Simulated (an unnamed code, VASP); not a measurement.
Hg2SeO: VASP beside the unnamed code

Contents of POSCAR:

```
Hg2SeO
1.0
    4.0755799512      0.0000000000      0.0000000000
    0.0000000000      4.0755799512      0.0000000000
    0.0000000000      0.0000000000      5.5108817031
O Hg Se
1 2 1
Direct
    0.0000000000      0.0000000000      0.0000000000
    0.0000000000      0.5000000000      0.8050886550
    0.5000000000      0.0000000000      0.1949113450
    0.5000000000      0.5000000000      0.5000000000
```

INCAR.step1

```
PREC = Accurate ; ENCUT = 520
ISMEAR = -1 ; SIGMA = 0.02
LREAL = False ; LASPH = True
NELM = 80 ; NBANDS = 26
GGA = PE ; ALGO = Normal
EDIFF = 1E-4 ; LWAVE = True
LCHARG = False
```

The input INCAR.step2:

```
PREC = Accurate ; ENCUT = 520
EDIFF = 1E-6 ; ISMEAR = -1
SIGMA = 0.02 ; LREAL = False
LASPH = True ; NELM = 80
ALGO = Normal ; ISIF = 2
LWAVE = False ; LCHARG = False
METAGGA = R2SCAN ; LMIXTAU = True
NBANDS = 26 ; ISTART = 1
```

The input KPOINTS:

```
Automatic mesh
0
Gamma
  6 6 4
```

Input for the unnamed code:

```yaml
crystal:
  lattice:
    - [4.0755799512, 0.0, 0.0]
    - [0.0, 4.0755799512, 0.0]
    - [0.0, 0.0, 5.5108817031]
  atoms:
    - { symbol: O, position: [0.0, 0.0, 0.0] }
    - { symbol: Hg, position: [0.0, 0.5, 0.805088655] }
    - { symbol: Se, position: [0.5, 0.5, 0.5] }
    - { symbol: Hg, position: [0.5, 0.0, 0.194911345] }
kpoints:
  mp_grid: { grid: [6, 6, 4] }
hamiltonian:
  xc: r2scan
scf:
  occupations: { method: fermi_dirac, width: 0.02 }
  n_extra_bands: 5
output:
  forces: true
  stress: true
  eigenvalues: true
```

Alike in both runs: task single point; functional r2SCAN; k mesh 6 × 6 × 4; occupations fermi-dirac, width 0.02 eV; no spin polarisation.

|  | VASP | unnamed code |
| --- | --- | --- |
| version | VASP 6.6.1 | unnamed code |
| potentials or method | VASP PAW PBE potentials, release 64 (O, Hg, Se) | plane waves, PAW |
| plane-wave cutoff (eV) | 520 | 500 |
| valence electrons in the cell | 36 | 62 |

```csv
,VASP,unnamed code,unnamed code less VASP
pressure (GPa),0.6,0.0,-0.59
rms of the force components (eV/Å),0.020,0.001,-0.0191
```

VASP's potentials were made for PBE, not for r2SCAN. VASP's potentials hold 36 valence electrons a cell and the unnamed code's 62, so a difference there can come from the potentials and not from the codes.

Spin-orbit coupling is off throughout.

Run times:

|  | VASP | unnamed code |
| --- | --- | --- |
| wall time | not given | 8.9 s |
| run on | 1 core | 2 threads |
| processor | Intel Xeon 6975P-C (Granite Rapids) | Arm Neoverse V2 |
| launch command | `mpirun -np 1 vasp_std > vasp.out` | `dft run input.yaml --threads 2 --pin off --max-ram 2764MiB --backend cpu --events-out ev --progress --plain --runs-dir out` |

Each run was timed once on a shared host, so it is rough. A time includes anything else that the run computed. The unnamed code was a development build.
